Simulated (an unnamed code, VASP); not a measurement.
## MoS2 in VASP and in the unnamed code

```
S Mo
1.0
     3.12517    0.00000    0.00000
    -1.56259    2.70648    0.00000
     0.00000    0.00000   25.15673
S Mo
2 1
Direct
  0.33333 0.66667 0.57926
  0.33333 0.66667 0.70506
  0.66667 0.33333 0.64300
```

Alike in both runs: task single point; functional PBEsol; dispersion D4; k mesh 12 × 12 × 1; occupations gaussian, width 0.04 eV; no spin polarisation.

|  | VASP | unnamed code |
| --- | --- | --- |
| version | VASP 6.6.1 | unnamed code |
| potentials or method | VASP PAW PBE potentials, release 64 (S, Mo_sv), cutoff 400 eV | scalar-relativistic, plane waves, PAW |
| valence electrons in the cell | 26 | 26 |

|  | VASP | unnamed code | unnamed code less VASP |
| --- | --- | --- | --- |
| gap on the k mesh at the Fermi level (eV) | 1.85 | 1.85 | -0.003 |
| least direct gap on the mesh (eV) | 1.90 | 1.90 | -0.005 |
| rms of the force components (eV/Å) | 0.320 | 0.320 | +0.0002 |

VASP's potentials were made for PBE, not for PBEsol, and the unnamed code warns of the same on its side.

Cost of the runs:

|  | VASP | unnamed code |
| --- | --- | --- |
| wall time | not given | 2 s |
| run on | 1 core | 4 threads |
| processor | AMD EPYC 7R43 (Zen 3) | Intel Xeon 6975P-C (Granite Rapids) |
| launch command | `mpirun -np 1 vasp_std > vasp.out` | `dft run input.yaml --threads 4 --pin off --max-ram 10240MiB --backend cpu --events-out ev --progress --plain --runs-dir out` |

Each time is that of a single run on a host shared with other jobs, which can slow it. A run may also have computed things that aren't shown. The unnamed code was a development build.
